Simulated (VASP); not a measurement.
# Hf in VASP: notebook

Hf is run at these levels: PBE; tasks: single point.

All numbers are computed with VASP 6.6.1; they aren't measurements. Logs are shortened: lines on timing, memory, paths and dates and some standing lists are left out, and cuts for length are marked.

### 1 The cell of the first run

Symmetry: Imma, No. 74, orthorhombic system. Conventional cell: a = 4.590 Å, b = 4.659 Å, c = 6.540 Å, α = 90.00°, β = 90.00°, γ = 90.00°. Hf (site symmetry mm2) has 4 Hf at 2.82 to 2.85 Å within 3.7 Å.

### 2 Single point, PBE (xy shear strain of +1.5 %)

Input file INCAR:

```
SYSTEM = Hf
PREC = Accurate ; ENCUT = 520
EDIFF = 1E-6 ; ISMEAR = -1
SIGMA = 0.03 ; LREAL = .False.
LASPH = .True. ; NELM = 100
ALGO = Normal ; ISIF = 2
LWAVE = .False. ; LCHARG = .True.
GGA = PE ; LELF = .True.
LVHAR = .True. ; NBANDS = 17
```

Input file KPOINTS:

```
regular mesh
0
Gamma
  10 10 10
  0 0 0
```

Input file POSCAR:

```
Hf
1.0
    0.0245252772      3.2700369591      3.2700369591
    3.2700369591      0.0245252772      3.2700369591
    3.2945622363      3.2945622363      0.0000000000
Hf
2
Direct
    0.0000000000      0.0000000000      0.0000000000
    0.2500000000      0.2500000000      0.2500000000
```

Potentials or basis: VASP PAW PBE potentials, release 64 (Hf_pv).

Run with:

```console
cat potpaw_PBE.64/Hf_pv/POTCAR > POTCAR
mpirun -np 1 vasp_std > vasp.out
```

OUTCAR:

```text
SYSTEM = Hf
   PREC = Accurate
   ENCUT = 520
   EDIFF = 1E-6
   ISMEAR = -1
   LREAL = .False.
   LASPH = .True.
   NELM = 100
   ISIF = 2
   GGA = PE

 ion  position               nearest neighbor table
   1  0.000  0.000  0.000-   2 2.82   2 2.82   2 2.85   2 2.85
   2  0.250  0.250  0.250-   1 2.82   1 2.82   1 2.85   1 2.85

  LATTYP: Found a body centered orthorhombic cell.
 ALAT       =     4.5898466374
 B/A-ratio  =     1.0151133501
 C/A-ratio  =     1.4249003147

  Lattice vectors:

 A1 = (   3.2700369591,   0.0245252772,  -3.2700369591)
 A2 = (  -3.2700369591,  -0.0245252772,  -3.2700369591)
 A3 = (   0.0245252772,   3.2700369591,   3.2700369591)

Analysis of symmetry for initial positions (statically):
=====================================================================
 Subroutine PRICEL returns:
 Original cell was already a primitive cell.

 Routine SETGRP: Setting up the symmetry group for a
 body centered orthorhombic supercell.

 Subroutine GETGRP returns: Found  8 space group operations
 (whereof  4 operations were pure point group operations)
 out of a pool of  8 trial point group operations.

The static configuration has the point symmetry C_2v.
 The point group associated with its full space group is D_2h.

Analysis of symmetry for dynamics (positions and initial velocities):
=====================================================================
 Subroutine PRICEL returns:
 Original cell was already a primitive cell.

 Routine SETGRP: Setting up the symmetry group for a
 body centered orthorhombic supercell.

 Subroutine GETGRP returns: Found  8 space group operations
 (whereof  4 operations were pure point group operations)
 out of a pool of  8 trial point group operations.

The dynamic configuration has the point symmetry C_2v.
 The point group associated with its full space group is D_2h.

 Subroutine INISYM returns: Found  8 space group operations
 (whereof  4 operations are pure point group operations),
 and found     1 'primitive' translations

----------------------------------------------------------------------------------------

                                     Primitive cell

  volume of cell :      69.9300

[... 76 lines left out ...]
   NGX,Y,Z   is equivalent  to a cutoff of  12.94, 12.94, 12.85 a.u.
   NGXF,Y,Z  is equivalent  to a cutoff of  25.88, 25.88, 25.69 a.u.
 SYSTEM =  Hf
   PREC   = accura    normal or accurate (medium, high low for compatibility)
   ISTART =      0    job   : 0-new  1-cont  2-samecut
   ICHARG =      2    charge: 1-file 2-atom 10-const
   ISPIN  =      1    spin polarized calculation?
   LNONCOLLINEAR =      F non collinear calculations
   LSORBIT =      F    spin-orbit coupling
   LASPH  =      T    aspherical Exc in radial PAW
   ENCUT  =  520.0 eV  38.22 Ry    6.18 a.u.   8.60  8.60  8.66*2*pi/ulx,y,z
   NELM   =    100;   NELMIN=  2; NELMDL= -5     # of ELM steps
   EDIFF  = 0.1E-05   stopping-criterion for ELM
   LREAL  =      F    real-space projection
   EDIFFG = 0.1E-04   stopping-criterion for IOM
   NSW    =      0    number of steps for IOM
   IBRION =     -1    ionic relax: 0-MD 1-quasi-New 2-CG
   NFREE  =      0    steps in history (QN), initial steepest desc. (CG)
   ISIF   =      2    stress and relaxation
   ISYM   =      2    0-nonsym 1-usesym 2-fastsym
   POTIM  = 0.5000    time-step for ionic-motion
   TEBEG  =    0.0;   TEEND  =   0.0 temperature during run
   PSTRESS=    0.0 pullay stress
   NELECT =      20.0000    total number of electrons
   NUPDOWN=      -1.0000    fix difference up-down
   EMIN   =  10.00;   EMAX   =-10.00  energy-range for DOS
   EFERMI =   0.00;   METHOD = LEGACY
   ISMEAR =    -1;   SIGMA  =   0.03  broadening in eV -4-tet -1-fermi 0-gaus
   EFERMI_NEDOS =   21; number of points for ismear=-14 and -15
   IALGO  =     38    algorithm
   IMIX   =      4    mixing-type and parameters
     AMIX     =   0.40;   BMIX     =  1.00
     AMIX_MAG =   1.60;   BMIX_MAG =  1.00
  volume/ion in A,a.u.               =      34.97       235.96
  Fermi-wavevector in a.u.,A,eV,Ry     =   1.078608  2.038274 15.828954  1.163395
  Thomas-Fermi vector in A             =   2.214551
   LORBIT       =      0    0 simple, 1 ext, 2 COOP (PROOUT), +10 PAW based schemes
   GGA     = PE    functional components
   LHFCALC =     F    Hartree Fock is set to
   AEXX    =    0.0000 exact exchange contribution
   IVDW    =     0    specifies the selected vdW correction
   LEPSILON=     F    determine dielectric tensor
   LRPA    =     F    only Hartree local field effects (RPA)
 non-spin polarized calculation
  energy-cutoff  :      520.00
  volume of cell :       69.93
 maximum number of plane-waves:      1906
 NGX is ok and might be reduce to    36
   NGX = 17   NGY = 17   NGZ = 17

 number of electron      20.0000001 magnetization

 Free energy of the ion-electron system (eV)
  ---------------------------------------------------
  ext. energy  EPLUGINS =         0.00000000
  ---------------------------------------------------
  free energy    TOTEN  =       -14.48196807 eV

  energy without entropy =      -14.46898520  energy(sigma->0) =      -14.47547664

 E-fermi :   1.5423     XC(G=0):  -9.0790

 val. band max:        1.5401486794   @ k =   0.5000   0.5000   0.3000
 cond. band min:       1.5450009230   @ k =   0.4000   0.4000   0.3000
 fundamental gap:      0.0048522436
 Fermi energy:         1.5422994879

 k-point     1 :       0.0000    0.0000    0.0000
  band No.  band energies     occupation
      1     -29.4603      2.00000
      2     -29.4463      2.00000
      3     -29.4314      2.00000
      4     -28.8818      2.00000
      5     -28.8639      2.00000
      6     -28.8462      2.00000
[... 457 lines left out ...]
      4     -29.0257      2.00000
      5     -28.7724      2.00000
      6     -28.7433      2.00000
[... 9 lines left out ...]
     16       5.1641      0.00000
     17       7.1680      0.00000

 [... further k-points ...]
[... 5 lines left out ...]
  --------------------------------------------------------------------------------------
  -------------------------------------------------------------------------------------
  Total       -0.0970197     -0.0970197     -0.0926815     -0.0935656      0.0000000      0.0000000
  in kB       -2.2228347     -2.2228347     -2.1234414     -2.1436957      0.0000000      0.0000000
  external PRESSURE =      -2.1897036 kB  Pullay stress =       0.0000000 kB

 VOLUME and BASIS-vectors are now :
 -----------------------------------------------------------------------------
  energy-cutoff  :      520.00
  volume of cell :       69.93
      direct lattice vectors                 reciprocal lattice vectors
     0.024525277  3.270036959  3.270036959    -0.154058912  0.154058912  0.152903471
     3.270036959  0.024525277  3.270036959     0.154058912 -0.154058912  0.152903471
     3.294562236  3.294562236  0.000000000     0.151765231  0.151765231 -0.152903471

 POSITION                                       TOTAL-FORCE (eV/Angst)
 -----------------------------------------------------------------------------------
      0.00000      0.00000      0.00000         0.000000      0.000000      0.159159
      1.64728      1.64728      1.63502         0.000000      0.000000     -0.159159
 -----------------------------------------------------------------------------------
    total drift:                                0.000000      0.000000      0.000000

  FREE ENERGIE OF THE ION-ELECTRON SYSTEM (eV)
  ---------------------------------------------------
  free  energy   TOTEN  =       -14.4819680695 eV

  energy  without entropy=      -14.4689852041  energy(sigma->0) =      -14.47547664
```

It took 2.8 min on 1 thread of Intel Xeon Platinum 8259CL at 2.50GHz (Skylake/Cascade Lake), shared host; peak memory 0.32 GiB.

Results:

```yaml
Free_energy: -14.4820 eV
Pressure: -0.2 GPa
Largest_force: 0.159 eV/Å
Band_gap_on_the_k_mesh: zero (band 10 reaches 1.90 eV, above the bottom of band 11 at 1.20 eV)
```

Forces in eV/Å, atoms in the order of the input:
```
Hf   0.000  0.000  0.159
Hf   0.000  0.000 -0.159
```

Stress tensor (GPa, compression positive):
```
-0.22 -0.21  0.00
-0.21 -0.22  0.00
 0.00  0.00 -0.21
```

Levels at points of the mesh, in eV from the Fermi level:
```csv
k point,band 8,band 9,band 10,band 11,band 12,band 13
"(0.00, 0.00, 0.00)",-0.28,-0.28,0.16,0.17,0.17,1.99
"(0.50, 0.00, 0.00)",-0.81,-0.28,-0.20,-0.04,0.23,0.24
"(0.50, 0.50, 0.00)",-1.24,-1.18,-1.16,0.34,0.37,2.09
"(0.00, 0.00, 0.50)",-0.84,-0.29,-0.21,-0.05,0.21,0.22
"(0.50, 0.00, 0.50)",-1.24,-1.18,-1.18,0.35,0.35,2.13
```

Caveat: the cell differs from its parent crystal (xy shear strain of +1.5 %); spin-orbit coupling is left out, which moves the levels of the heavy elements.

### 3 Single point, PBE (z stretched by +2 % at fixed volume)

Input file INCAR:

```
SYSTEM = Hf
  PREC = Accurate
  ENCUT = 520
  EDIFF = 1E-7
  ISMEAR = -1
  SIGMA = 0.03
  LREAL = .FALSE.
  LASPH = .TRUE.
  NELM = 80
  ALGO = Normal
  ISIF = 2
  LWAVE = .FALSE.
  LCHARG = .FALSE.
  GGA = PE
  NBANDS = 17
```

Input file KPOINTS:

```
Automatic mesh
0
G
  10 10 10
  0 0 0
```

Input file POSCAR:

```
Hf
1.0
    0.0000000000      3.2378190606      3.3354376983
    3.2378190606      0.0000000000      3.3354376983
    3.2378190606      3.2378190606      0.0000000000
Hf
2
Direct
    0.0000000000      0.0000000000      0.0000000000
    0.2500000000      0.2500000000      0.2500000000
```

Potentials or basis: VASP PAW PBE potentials, release 64 (Hf_pv).

Run with:

```console
cat potpaw_PBE.64/Hf_pv/POTCAR > POTCAR
mpirun -np 1 vasp_std > vasp.out
```

OUTCAR:

```text
SYSTEM = Hf
   PREC = Accurate
   ENCUT = 520
   EDIFF = 1E-7
   ISMEAR = -1
   LREAL = .FALSE.
   LASPH = .TRUE.
   NELM = 80
   ISIF = 2
   GGA = PE

 ion  position               nearest neighbor table
   1  0.000  0.000  0.000-   2 2.83   2 2.83   2 2.83   2 2.83
   2  0.250  0.250  0.250-   1 2.83   1 2.83   1 2.83   1 2.83

  LATTYP: Found a body centered tetragonal cell.
 ALAT       =     4.5789676280
 C/A-ratio  =     1.4568513994

  Lattice vectors:
[... 191 lines left out ...]
      3     -29.4440      2.00000
      4     -28.8802      2.00000
      5     -28.8802      2.00000
      6     -28.8300      2.00000
[... 457 lines left out ...]
      4     -29.0046      2.00000
      5     -28.7761      2.00000
      6     -28.7695      2.00000
[... 9 lines left out ...]
     16       5.1858      0.00000
     17       7.2842      0.00000

 [... further k-points ...]
[... 5 lines left out ...]
  --------------------------------------------------------------------------------------
  -------------------------------------------------------------------------------------
  Total       -0.4311198     -0.4311198      0.5298647      0.0000000     -0.0000000      0.0000000
  in kB       -9.8768989     -9.8768989     12.1391316      0.0000000     -0.0000000      0.0000000
  external PRESSURE =      -2.5382221 kB  Pullay stress =       0.0000000 kB

 VOLUME and BASIS-vectors are now :
 -----------------------------------------------------------------------------
  energy-cutoff  :      520.00
  volume of cell :       69.93
      direct lattice vectors                 reciprocal lattice vectors
     0.000000000  3.237819061  3.335437698    -0.154424936  0.154424936  0.149905363
     3.237819061  0.000000000  3.335437698     0.154424936 -0.154424936  0.149905363
     3.237819061  3.237819061  0.000000000     0.154424936  0.154424936 -0.149905363

 POSITION                                       TOTAL-FORCE (eV/Angst)
 -----------------------------------------------------------------------------------
      0.00000      0.00000      0.00000        -0.000000     -0.000000     -0.000000
      1.61891      1.61891      1.66772         0.000000      0.000000      0.000000
 -----------------------------------------------------------------------------------
    total drift:                                0.000000      0.000000      0.000000

  FREE ENERGIE OF THE ION-ELECTRON SYSTEM (eV)
  ---------------------------------------------------
  free  energy   TOTEN  =       -14.4920569188 eV

  energy  without entropy=      -14.4785762685  energy(sigma->0) =      -14.48531659
```

Run time: 71 s. Hardware: 1 thread of Intel Xeon Platinum 8375C at 2.90GHz (Ice Lake), shared host; peak memory 0.26 GiB.

What came out:

* Free energy: -14.4921 eV
* Pressure: -0.3 GPa
* Band gap on the k mesh: zero (band 10 reaches 1.91 eV, above the bottom of band 11 at 1.18 eV)

Caveat: spin-orbit coupling is left out, which moves the levels of the heavy elements.
